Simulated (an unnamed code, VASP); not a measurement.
## One calculation of Zn4HO4, two programs

```xyz
9
Lattice="5.6099 0.0000 0.0000 0.0000 5.6099 0.0000 0.0000 0.0000 3.2790" Properties=species:S:1:pos:R:3 pbc="T T T"
Zn    1.0189    1.0189    1.6395
Zn    4.5910    4.5910    1.6395
Zn    3.8238    1.7860    0.0000
Zn    1.7860    3.8238    0.0000
O     4.5915    1.0184    1.6395
O     1.0184    4.5915    1.6395
O     3.8233    3.8233    0.0000
O     1.7866    1.7866    0.0000
H     5.6094    2.4873    0.8198
```

Alike in both runs: task single point; functional PBE; k mesh 4 × 4 × 8; occupations gaussian, width 0.05 eV; no spin polarisation.

|  | VASP | unnamed code |
| --- | --- | --- |
| version | VASP 6.6.1 | unnamed code |
| potentials or method | VASP PAW PBE potentials, release 64 (Zn, O, H) | scalar-relativistic, plane waves, PAW |
| plane-wave cutoff (eV) | 520 | 420 |
| valence electrons in the cell | 73 | 73 |

The unnamed code gave:

```
gap on the k mesh at the Fermi level (eV)                     : none
pressure (GPa)                                                : 2.7
traceless stress, the component that is largest in VASP (GPa) : 0.52
rms of the force components (eV/Å)                            : 0.274
```

Task: Which values does VASP return?

Result: gap on the k mesh at the Fermi level (eV): none; pressure (GPa): 3.6; traceless stress, the component that is largest in VASP (GPa): 0.64; rms of the force components (eV/Å): 0.276.

Atom by atom the forces differ by 0.002 eV/Å (rms over components). A gap of «none» marks a metal or a gap that the smearing closes.

Cost of the runs:

|  | VASP | unnamed code |
| --- | --- | --- |
| wall time | not given | 28 s |
| run on | 1 core | 4 threads |
| processor | Intel Xeon 6975P-C (Granite Rapids) | Arm Neoverse N1 |
| launch command | `mpirun -np 1 vasp_std > vasp.out` | `dft run input.yaml --threads 4 --pin off --max-ram 8192MiB --backend cpu --events-out ev --progress --plain --runs-dir out` |

Each run was timed once on a shared host, so it is rough. A run may also have computed things that aren't shown. The unnamed code was a development build.
